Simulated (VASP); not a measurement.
MgB17N17 (a cell with a defect), 35 atoms in the cell. The cell holds a defect, 35 atoms: a = 7.465 Å, b = 7.465 Å, c = 6.495 Å, α = 90.00°, β = 90.00°, γ = 120.00°. 

```yaml
Program: VASP 6.6.1
Task: single point
Functional: PBE
Potentials_or_basis: VASP PAW PBE potentials, release 64 (B, N, Mg)
Cutoff: 520 eV
k_mesh: 1 × 1 × 1, shifted
Occupations: fermi-dirac, width 0.01 eV
Spin: no spin polarisation
Dipole_correction: no
Charge: 2
Further_INCAR_settings: LREAL = Auto; ALGO = Normal; EDIFF = 1e-06; NBANDS = 92; NELECT = 136.0
```

Potentials or basis: VASP PAW PBE potentials, release 64 (B, N, Mg).

Run with:

```bash
$ cat potpaw_PBE.64/B/POTCAR potpaw_PBE.64/N/POTCAR potpaw_PBE.64/Mg/POTCAR > POTCAR
$ mpirun -np 1 vasp_std > vasp.out
```

Hardware: 1 thread of Intel Xeon 8481C (shared host).

Q: How long does it take, and how much memory?

A: It took 7.4 min on 1 thread of Intel Xeon 8481C, with other jobs on the host, peak memory 0.43 GiB. Counts: scf iterations 17, k points 6.
